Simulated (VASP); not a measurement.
# Pt5Se9 (a cell with a defect) in VASP: a series of runs, part 2 of 2

VASP 6.6.1. Earlier steps stand in the parts before.

**4. Relaxation of the atoms, PBE (with an interstitial atom)**

File INCAR:

```
SYSTEM = Pt5Se9
PREC = Accurate
ENCUT = 520
EDIFF = 1E-7
ISMEAR = 0
SIGMA = 0.01
LREAL = Auto
LASPH = .TRUE.
NELM = 80
ALGO = Normal
ISIF = 2
LWAVE = .FALSE.
LCHARG = .FALSE.
GGA = PE
IBRION = 2
NSW = 65
EDIFFG = -0.025
LUSENCCL = .FALSE.
```

File KPOINTS:

```
Automatic mesh
0
Gamma
  2 2 2
  0.5 0.5 0.5
```

File POSCAR:

```
Pt5Se9
1.0
   -5.6273392766     -3.2489458462      6.5013337589
    5.6273392766     -3.2489458462      6.5013337589
    0.0000000000      6.4978916924      6.5013337589
Pt Se
10 18
Direct
    0.6666666667      0.3333333333      0.0000000000
    0.6666666667      0.0000000000      0.3333333333
    0.3333333333      0.6666666667      0.0000000000
    1.0000000000      1.0000000000      0.0000000000
    0.3333333333      0.3333333333      0.3333333333
    0.6666666667      0.6666666667      0.6666666667
    0.3333333333      0.0000000000      0.6666666667
    1.0000000000      0.6666666667      0.3333333333
    1.0000000000      0.3333333333      0.6666666667
    0.1033350202      0.1062609442      0.3581404502
    0.7107880402      0.7107880402      0.3774547068
    0.7107880402      0.3774547068      0.7107880402
    0.3688554586      0.0547190569      0.3791615289
    0.0452015404      0.3664959642      0.3790016125
    0.3774547068      0.7107880402      0.7107880402
    0.7107880402      0.0441213735      0.0441213735
    0.3774547068      0.3774547068      0.0441213735
    0.0441213735      0.0441213735      0.7107880402
    0.0441213735      0.7107880402      0.0441213735
    0.6225452932      0.2892119598      0.2892119598
    0.6225452932      0.9558786265      0.6225452932
    0.2892119598      0.6225452932      0.2892119598
    0.9539333082      0.9669887033      0.2859958845
    0.2892119598      0.2892119598      0.6225452932
    0.6225452932      0.6225452932      0.9558786265
    0.2892119598      0.9558786265      0.9558786265
    0.9558786265      0.6225452932      0.6225452932
    0.9558786265      0.2892119598      0.9558786265
```

On the command line:

```sh
$ cat potpaw_PBE.64/Pt/POTCAR potpaw_PBE.64/Se/POTCAR > POTCAR
$ mpirun -np 1 vasp_std > vasp.out
```

Wall time 51 min (1 × NVIDIA H100 80GB with 1 thread of AMD EPYC 7R13 (Zen 3), shared host); peak memory 1.7 GiB.

Results (log left out):

```yaml
Free_energy: -133.8086 eV
Energy_gained_by_relaxing: 14.6 meV/atom
Ionic_steps: 39
Pressure_after_relaxing: 0.3 GPa
Largest_force_after_relaxing: 0.022 eV/Å
Band_gap_on_the_k_mesh: 0.85 eV
```

Forces on the atoms (eV/Å):
```
Pt  -0.001  0.000  0.002
Pt   0.001 -0.002 -0.002
Pt   0.003  0.003 -0.003
Pt  -0.004 -0.003 -0.001
Pt  -0.012  0.001  0.000
Pt   0.000 -0.007  0.006
Pt  -0.016  0.006  0.004
Pt   0.012 -0.005  0.015
Pt   0.006  0.003 -0.001
Pt  -0.015  0.006  0.015
Se   0.003  0.003 -0.010
Se  -0.001 -0.004  0.007
Se   0.008  0.003 -0.003
Se  -0.003  0.008  0.002
Se   0.004 -0.009  0.002
Se  -0.005  0.004 -0.006
Se   0.002 -0.006 -0.003
Se   0.001 -0.003 -0.007
Se   0.003 -0.004 -0.004
Se  -0.002  0.000 -0.003
Se   0.002 -0.003 -0.012
Se   0.004 -0.008 -0.001
Se   0.005  0.008  0.003
Se   0.007  0.002  0.003
Se   0.002  0.004  0.002
Se  -0.001  0.002 -0.001
Se  -0.003 -0.005 -0.001
Se  -0.001  0.006 -0.001
```

Stress tensor (GPa, compression positive):
```
 0.78  0.00  0.01
 0.00  0.48  0.02
 0.01  0.02 -0.25
```

Step by step:
```tsv
step	energy change (eV)	largest force (eV/Å)	pressure (GPa)
1	0.0000	1.7572	1.01
2	-0.1636	0.6405	0.68
3	-0.1636	0.6315	0.68
4	-0.1927	0.1966	0.56
5	-0.1977	0.2038	0.49
6	-0.2059	0.1199	0.46
7	-0.2081	0.1769	0.43
8	-0.2137	0.1279	0.43
9	-0.2154	0.1498	0.44
10	-0.2208	0.1515	0.45
11	-0.2260	0.4285	0.50
12	-0.2264	0.3618	0.49
13	-0.2287	0.3579	0.49
14	-0.2355	0.3555	0.48
15	-0.2466	0.3383	0.46
16	-0.2504	0.5159	0.40
17	-0.2525	0.3725	0.42
18	-0.2625	0.3959	0.39
19	-0.2848	0.4674	0.26
20	-0.2630	0.6253	-0.01
21	-0.2893	0.5060	0.20
22	-0.3106	0.3618	0.18
23	-0.3450	0.3403	0.12
24	-0.3467	0.3817	0.11
25	-0.3676	0.1891	0.14
26	-0.3711	0.2448	0.16
27	-0.3838	0.1199	0.21
28	-0.3879	0.1910	0.25
29	-0.3957	0.0922	0.28
30	-0.3995	0.1180	0.31
31	-0.4040	0.0769	0.33
32	-0.4040	0.0790	0.33
33	-0.4063	0.0440	0.34
34	-0.4064	0.0551	0.34
35	-0.4077	0.0390	0.34
36	-0.4079	0.0488	0.34
37	-0.4087	0.0354	0.34
38	-0.4087	0.0371	0.34
39	-0.4091	0.0220	0.34
```

Final structure:
```
Pt Se
1.0
    -5.62734   -3.24895    6.50133
     5.62734   -3.24895    6.50133
     0.00000    6.49789    6.50133
Pt Se
10 18
Direct
  0.66540 0.33481 0.00263
  0.66831 0.00692 0.33735
  0.33406 0.66620 0.00275
  0.00257 0.00340 0.00314
  0.32321 0.32406 0.32907
  0.66740 0.66833 0.66876
  0.32924 0.99623 0.66854
  0.00610 0.66881 0.33723
  0.99531 0.33011 0.66852
  0.12808 0.12921 0.30051
  0.71828 0.71910 0.37844
  0.70710 0.37904 0.71418
  0.37336 0.02289 0.38054
  0.02192 0.37414 0.38059
  0.37804 0.70810 0.71438
  0.71387 0.04538 0.04941
  0.37633 0.37708 0.03911
  0.03946 0.04035 0.71490
  0.04460 0.71457 0.04937
  0.61011 0.29280 0.29271
  0.61838 0.95872 0.62656
  0.29191 0.61080 0.29295
  0.96863 0.96917 0.29044
  0.28401 0.28478 0.61771
  0.62260 0.62336 0.95820
  0.29167 0.95695 0.95697
  0.95777 0.61917 0.62639
  0.95616 0.29253 0.95685
```

Levels at points of the mesh, in eV from the valence-band top:
| k point | band 101 | band 102 | band 103 | band 104 | band 105 | band 106 | band 107 | band 108 |
| --- | --- | --- | --- | --- | --- | --- | --- | --- |
| (0.25, 0.25, 0.25) | -0.84 | -0.64 | -0.47 | -0.32 | 0.92 | 1.03 | 1.15 | 1.24 |

Caveat: the cell differs from its parent crystal (with an interstitial atom); spin-orbit coupling is left out, which moves the levels of the heavy elements.

**5. Single point, PBE, collinear spin (with an interstitial atom, then relaxed in part)**

File INCAR:

```
SYSTEM = Pt5Se9
PREC = Accurate
ENCUT = 520
EDIFF = 1E-6
ISMEAR = 0
SIGMA = 0.01
LREAL = Auto
LASPH = .True.
NELM = 150
ALGO = Normal
ISIF = 2
LWAVE = .False.
LCHARG = .False.
ISPIN = 2
MAGMOM = 0 0 0 0.111 0.111 0 0 0 0 0.111 0 0 0.111 0.111 0 0 0.111 0 0 0 0 0 0.111 0 0 0.111 0 0.111
LORBIT = 11
LMAXMIX = 4
GGA = PE
NBANDS = 128
NELECT = 207.0
LUSENCCL = .False.
```

KPOINTS is that of step 4.

File POSCAR:

```
Pt5Se9
1.0
   -5.6273392766     -3.2489458462      6.5013337589
    5.6273392766     -3.2489458462      6.5013337589
    0.0000000000      6.4978916924      6.5013337589
Pt Se
10 18
Direct
    0.6703168920      0.3357213767      0.0006433607
    0.6703133012      0.0019994582      0.3343668242
    0.3377946558      0.6656531518     -0.0040641209
    1.0108029166      1.0075873315      0.0062245884
    0.3367691692      0.3286845423      0.3273316639
    0.6715829142      0.6637184421      0.6623631426
    0.3377928521     -0.0027070773      0.6642960052
    1.0044080228      0.6633582329      0.3250196219
    1.0044100387      0.3263771861      0.6620072992
    0.0397559147      0.2037475922      0.2023590353
    0.7147848464      0.7120977901      0.3725255137
    0.7147866944      0.3738786601      0.7107425010
    0.3830363750      0.0392921905      0.3741970603
    0.0500971641      0.3659917627      0.3646685659
    0.3822460453      0.7084523346      0.7070955093
    0.7202972374      0.0466446656      0.0452913233
    0.3830402268      0.3755516244      0.0379320004
    0.0485069451      0.0393844223      0.7185174136
    0.0485063842      0.7198793279      0.0380281692
    0.6238939902      0.2911025492      0.2897491006
    0.6258717443      0.9528134404      0.6225660232
    0.2924577646      0.6176493281      0.2853095766
    0.9570576086      0.9585500843      0.3007254777
    0.2924588217      0.2866654112      0.6162976068
    0.6258765647      0.6239197257      0.9514568801
    0.3012274485      0.9542865146      0.9529271672
    0.9617083157      0.6148094884      0.6134562729
    0.9570656574      0.3020594540      0.9571693774
```

On the command line:

```sh
$ cat potpaw_PBE.64/Pt/POTCAR potpaw_PBE.64/Se/POTCAR > POTCAR
$ mpirun -np 1 vasp_std > vasp.out
```

Wall time 3.3 min (1 × NVIDIA H100 80GB with 1 thread of AMD EPYC 7R13 (Zen 3), shared host); peak memory 1.9 GiB.

Results (log left out):

| Item | Value |
| --- | --- |
| Free energy | -137.3906 eV |
| Largest force | 0.011 eV/Å |
| Net moment | 0.00 μB per cell |
| Valence electrons inside the program's atomic spheres | Pt 9.34, 9.32, 9.30, 9.31, 9.22 (each value once); Se 3.75, 3.76 (each value once) |

Forces in eV/Å, atoms in the order of the input:
```
Pt  -0.001 -0.002  0.001
Pt   0.002  0.000  0.003
Pt   0.005 -0.002  0.000
Pt  -0.001  0.002 -0.006
Pt   0.001  0.000 -0.001
Pt   0.000 -0.002 -0.002
Pt  -0.003  0.009 -0.004
Pt   0.000 -0.005 -0.001
Pt  -0.004  0.003 -0.001
Pt  -0.010  0.001  0.004
Se  -0.002  0.000  0.004
Se   0.003  0.003  0.008
Se   0.000 -0.006  0.006
Se   0.010  0.002  0.004
Se  -0.001 -0.005  0.008
Se  -0.005  0.000 -0.001
Se   0.000  0.005  0.005
Se   0.003 -0.001  0.007
Se   0.001 -0.003  0.006
Se  -0.006 -0.001 -0.002
Se   0.003 -0.006  0.001
Se  -0.003  0.005 -0.009
Se   0.001  0.000 -0.008
Se  -0.003 -0.003 -0.009
Se   0.003 -0.002 -0.001
Se   0.004  0.000 -0.004
Se  -0.001  0.004 -0.005
Se   0.005  0.002 -0.006
```

Levels at points of the mesh, in eV from the Fermi level:
Spin up:
```
           k point  band 101  band 102  band 103  band 104  band 105  band 106
(0.25, 0.25, 0.25)     -0.72     -0.57     -0.36     -0.26      0.91      1.14
```
Spin down:
```
           k point  band 99  band 100  band 101  band 102  band 103  band 104  band 105  band 106  band 107  band 108
(0.25, 0.25, 0.25)    -0.81     -0.74     -0.72     -0.57     -0.36     -0.26      0.91      1.14      1.27      1.42
```

Caveat: the k points lie up to 0.36 Å⁻¹ apart; the cell carries a net charge on a neutralising background, which shifts energy and pressure; the cell differs from its parent crystal (with an interstitial atom, then relaxed in part); the cell is charged against a uniform background, so pressure and absolute levels hang on convention; spin-orbit coupling is left out, which moves the levels of the heavy elements.

**6. Relaxation of the atoms, PBE (with an interstitial atom)**

File INCAR:

```
SYSTEM = Pt5Se9
PREC     = Accurate       ! precision mode
ENCUT    = 520            ! plane-wave cutoff, eV
EDIFF    = 1E-7           ! SCF threshold, eV
ISMEAR   = 0              ! smearing method
SIGMA    = 0.01           ! smearing width, eV
LREAL    = Auto         
LASPH    = .TRUE.         ! aspherical terms in the spheres
NELM     = 100            ! most SCF steps
ALGO     = Normal         ! electronic algorithm
ISIF     = 2              ! what is computed and relaxed
LWAVE    = .FALSE.        ! write WAVECAR
LCHARG   = .FALSE.        ! write CHGCAR
GGA      = PE             ! functional
IBRION   = 2              ! ionic algorithm
NSW      = 65             ! ionic steps
EDIFFG   = -0.025         ! ionic threshold
NELECT   = 206.0        
LUSENCCL = .FALSE.
```

KPOINTS is that of step 5.

File POSCAR:

```
Pt5Se9
1.0
   -5.6273392766     -3.2489458462      6.5013337589
    5.6273392766     -3.2489458462      6.5013337589
    0.0000000000      6.4978916924      6.5013337589
Pt Se
10 18
Direct
    0.6703168920      0.3357213767      0.0006433607
    0.6703133012      0.0019994582      0.3343668242
    0.3377946558      0.6656531518     -0.0040641209
    1.0085940012      1.0099024251      0.0064614215
    0.3351202336      0.3273217718      0.3260990324
    0.6715829142      0.6637184421      0.6623631426
    0.3377928521     -0.0027070773      0.6642960052
    1.0044080228      0.6633582329      0.3250196219
    1.0044100387      0.3263771861      0.6620072992
    0.0388688450      0.2029080882      0.2035980185
    0.7147848464      0.7120977901      0.3725255137
    0.7147866944      0.3738786601      0.7107425010
    0.3840670130      0.0384620315      0.3724730685
    0.0537691205      0.3644024475      0.3617022783
    0.3822460453      0.7084523346      0.7070955093
    0.7202972374      0.0466446656      0.0452913233
    0.3810122915      0.3760361420      0.0367963300
    0.0485069451      0.0393844223      0.7185174136
    0.0485063842      0.7198793279      0.0380281692
    0.6238939902      0.2911025492      0.2897491006
    0.6258717443      0.9528134404      0.6225660232
    0.2924577646      0.6176493281      0.2853095766
    0.9568327601      0.9602602664      0.3012274776
    0.2924588217      0.2866654112      0.6162976068
    0.6258765647      0.6239197257      0.9514568801
    0.3001790547      0.9545743549      0.9536805681
    0.9617083157      0.6148094884      0.6134562729
    0.9604552793      0.3043071871      0.9551589630
```

Potentials or basis: VASP PAW PBE potentials, release 64 (Pt, Se).

On the command line:

```sh
$ cat potpaw_PBE.64/Pt/POTCAR potpaw_PBE.64/Se/POTCAR > POTCAR
$ mpirun -np 1 vasp_std > vasp.out
```

OUTCAR:

```text
SYSTEM = Pt5Se9
   PREC = Accurate
   ENCUT = 520
   EDIFF = 1E-7
   ISMEAR = 0
   LREAL = Auto
   LASPH = .TRUE.
   NELM = 100
   ISIF = 2
   GGA = PE
   IBRION = 2
   NSW = 65
   EDIFFG = -0.025
   NELECT = 206.0

 ion  position               nearest neighbor table
   1  0.670  0.336  0.001-  25 2.52  16 2.53  20 2.53  17 2.54  12 2.54  28 2.55
   2  0.670  0.002  0.334-  13 2.51  23 2.52  21 2.52  16 2.53  20 2.53  11 2.54
   3  0.338  0.666  0.996-  25 2.52  15 2.53  19 2.53  22 2.53  26 2.53  17 2.54
   4  0.009  0.010  0.006-  16 2.53  18 2.53  26 2.54  19 2.55  28 2.57  23 2.57  10 2.94
   5  0.335  0.327  0.326-  14 2.47  13 2.52  17 2.53  20 2.54  24 2.54  22 2.54
   6  0.672  0.664  0.662-  15 2.53  25 2.53  21 2.53  27 2.53  11 2.53  12 2.53
   7  0.338  0.997  0.664-  21 2.52  15 2.53  18 2.53  24 2.53  26 2.54  13 2.55
   8  0.004  0.663  0.325-  19 2.51  22 2.52  27 2.52  11 2.53  23 2.62  14 2.62
   9  0.004  0.326  0.662-  18 2.51  24 2.52  27 2.52  12 2.53  28 2.59  14 2.63
  10  0.039  0.203  0.204-  14 2.37  23 2.42  28 2.45   4 2.94
[... 558 lines left out ...]
 E-fermi :   3.2661     XC(G=0):  -9.1512

 val. band max:        3.2651235010   @ k =  -0.2500   0.2500   0.2500
 cond. band min:       3.3793228563   @ k =  -0.2500   0.2500   0.2500
 fundamental gap:      0.1141993553
 Fermi energy:         3.2660652537

 k-point     1 :       0.2500    0.2500    0.2500
  band No.  band energies     occupation
      1     -11.0186      2.00000
      2     -10.4066      2.00000
      3     -10.3468      2.00000
      4     -10.1492      2.00000
      5      -9.9404      2.00000
      6      -9.8789      2.00000
[... 461 lines left out ...]
    114       5.1182      0.00000
    115       5.1895      0.00000
 [bands above 115 left out]

------------------------ aborting loop because EDIFF is reached ----------------------------------------

  FORCE on cell =-STRESS in cart. coord.  units (eV):
  Direction    XX          YY          ZZ          XY          YZ          ZX
  --------------------------------------------------------------------------------------
  -------------------------------------------------------------------------------------
  Total      -15.1799800    -15.4814432    -22.9284766      0.2370949     -0.6250979     -1.0869032
  in kB      -34.1022078    -34.7794524    -51.5094008      0.5326397     -1.4042982     -2.4417554
  external PRESSURE =     -40.1303537 kB  Pullay stress =       0.0000000 kB
[... 43 lines left out ...]
  FREE ENERGIE OF THE ION-ELECTRON SYSTEM (eV)
  ---------------------------------------------------
  free  energy   TOTEN  =      -140.7313869820 eV

  energy  without entropy=     -140.7272114192  energy(sigma->0) =     -140.72929920

 reached required accuracy - stopping structural energy minimisation
```

OSZICAR:

```text
N       E                     dE             d eps       ncg     rms          rms(c)
DAV:   1     0.128475688504E+04    0.12848E+04   -0.90534E+04   984   0.146E+03
DAV:   2    -0.345652741176E+02   -0.13193E+04   -0.12683E+04  1152   0.271E+02
DAV:   3    -0.144845082216E+03   -0.11028E+03   -0.10594E+03  1136   0.747E+01
DAV:   4    -0.148777521503E+03   -0.39324E+01   -0.38661E+01  1208   0.139E+01
[... 108 lines left out ...]
DAV:   4    -0.140731408723E+03   -0.52585E-05   -0.80858E-05  1090   0.330E-02    0.519E-02
DAV:   5    -0.140731388369E+03    0.20354E-04   -0.61688E-05  1064   0.249E-02    0.140E-02
DAV:   6    -0.140731387420E+03    0.94916E-06   -0.92652E-06  1021   0.127E-02    0.524E-03
DAV:   7    -0.140731387080E+03    0.33992E-06   -0.12943E-06  1040   0.390E-03    0.344E-03
DAV:   8    -0.140731386982E+03    0.98049E-07   -0.53771E-07   941   0.214E-03
  10 F= -.14073139E+03 E0= -.14072930E+03  d E =-.459266E-03
```

CONTCAR:

```text
Pt5Se9
    1.000000000000000
    -5.6273392765999999   -3.2489458461999998    6.5013337589000004
     5.6273392765999999   -3.2489458461999998    6.5013337589000004
     0.0000000000000000    6.4978916923999996    6.5013337589000004
  Pt              Se
    10    18
Direct
     0.6698392145587561    0.3355750113306915    0.0003204102380961
     0.6697348494504101    0.0019941577371595    0.3338320325921155
     0.3369607364435493    0.6656862415967358    0.9958190275809253
     0.0107562005796506    0.0080817769981458    0.0064153818240114
     0.3377901262584038    0.3294848265653684    0.3277476232375738
     0.6719290845250422    0.6637163914054452    0.6620954118218567
[... 20 lines left out ...]
     0.9620655365679034    0.6149739697582135    0.6134676955174611
     0.9559001155874579    0.3012859279942226    0.9570447477183102

  0.00000000E+00  0.00000000E+00  0.00000000E+00
  0.00000000E+00  0.00000000E+00  0.00000000E+00
  0.00000000E+00  0.00000000E+00  0.00000000E+00
  0.00000000E+00  0.00000000E+00  0.00000000E+00
  0.00000000E+00  0.00000000E+00  0.00000000E+00
  0.00000000E+00  0.00000000E+00  0.00000000E+00
[... 20 lines left out ...]
  0.00000000E+00  0.00000000E+00  0.00000000E+00
  0.00000000E+00  0.00000000E+00  0.00000000E+00
```

Wall time 16 min (1 × NVIDIA H100 80GB with 1 thread of AMD EPYC 7R13 (Zen 3), shared host); peak memory 1.6 GiB.

Results:

```
Free energy                  : -140.7314 eV
Energy gained by relaxing    : 1.6 meV/atom
Ionic steps                  : 10
Largest force after relaxing : 0.015 eV/Å
```

Forces on the atoms (eV/Å):
```
Pt  -0.003  0.003 -0.006
Pt   0.002 -0.003 -0.005
Pt   0.002  0.002  0.002
Pt   0.003  0.001 -0.005
Pt   0.000  0.002  0.006
Pt   0.000 -0.001 -0.001
Pt   0.004 -0.002  0.003
Pt   0.002 -0.004  0.005
Pt   0.001  0.002 -0.001
Pt  -0.010 -0.001  0.008
Se  -0.003  0.000 -0.005
Se   0.001  0.006  0.003
Se  -0.002 -0.007  0.004
Se  -0.004  0.000  0.004
Se   0.000 -0.005  0.001
Se   0.004  0.000 -0.010
Se  -0.006  0.006  0.005
Se  -0.002 -0.008 -0.004
Se  -0.012  0.001 -0.003
Se   0.001 -0.005 -0.002
Se   0.001 -0.003 -0.003
Se   0.002 -0.006  0.005
Se   0.010  0.003  0.008
Se  -0.001  0.004  0.004
Se  -0.007  0.002 -0.005
Se   0.007  0.005 -0.012
Se   0.007  0.003 -0.003
Se   0.005  0.006  0.007
```

The path:
```tsv
step	energy change (eV)	largest force (eV/Å)	pressure (GPa)
1	0.0000	0.4783	-4.36
2	-0.0334	0.2214	-4.17
3	-0.0360	0.1581	-4.10
4	-0.0406	0.0792	-4.01
5	-0.0414	0.0552	-3.97
6	-0.0424	0.0397	-3.97
7	-0.0427	0.0744	-3.97
8	-0.0434	0.0316	-3.99
9	-0.0436	0.0304	-4.00
10	-0.0441	0.0148	-4.01
```

Final structure:
```cif
data_structure
_symmetry_space_group_name_H-M 'P 1'
_symmetry_Int_Tables_number 1
_cell_length_a 9.1918
_cell_length_b 9.1918
_cell_length_c 9.1918
_cell_angle_alpha 75.499
_cell_angle_beta 75.499
_cell_angle_gamma 75.499
_cell_volume 713.18
loop_
_atom_site_label
_atom_site_type_symbol
_atom_site_fract_x
_atom_site_fract_y
_atom_site_fract_z
_atom_site_occupancy
Pt1 Pt 0.66984 0.33558 0.00032 1
Pt2 Pt 0.66973 0.00199 0.33383 1
Pt3 Pt 0.33696 0.66569 0.99582 1
Pt4 Pt 0.01076 0.00808 0.00642 1
Pt5 Pt 0.33779 0.32948 0.32775 1
Pt6 Pt 0.67193 0.66372 0.66210 1
Pt7 Pt 0.33699 0.99731 0.66399 1
Pt8 Pt 0.00485 0.66324 0.32503 1
Pt9 Pt 0.00503 0.32666 0.66158 1
Pt10 Pt 0.04087 0.20309 0.20137 1
Se1 Se 0.71529 0.71198 0.37303 1
Se2 Se 0.71537 0.37461 0.71032 1
Se3 Se 0.38240 0.04063 0.37457 1
Se4 Se 0.05231 0.36617 0.36423 1
Se5 Se 0.38281 0.70876 0.70725 1
Se6 Se 0.72032 0.04657 0.04489 1
Se7 Se 0.38253 0.37630 0.03880 1
Se8 Se 0.04819 0.03954 0.71882 1
Se9 Se 0.04816 0.72051 0.03787 1
Se10 Se 0.62462 0.29020 0.28856 1
Se11 Se 0.62494 0.95255 0.62166 1
Se12 Se 0.29258 0.61828 0.28484 1
Se13 Se 0.95585 0.95865 0.29969 1
Se14 Se 0.29271 0.28632 0.61658 1
Se15 Se 0.62493 0.62358 0.95098 1
Se16 Se 0.30119 0.95385 0.95208 1
Se17 Se 0.96207 0.61497 0.61347 1
Se18 Se 0.95590 0.30129 0.95704 1
```

Caveat: the k points lie up to 0.36 Å⁻¹ apart; the cell carries a net charge on a neutralising background, which shifts energy and pressure; the cell differs from its parent crystal (with an interstitial atom); the cell is charged against a uniform background, so pressure and absolute levels hang on convention; spin-orbit coupling is left out, which moves the levels of the heavy elements.
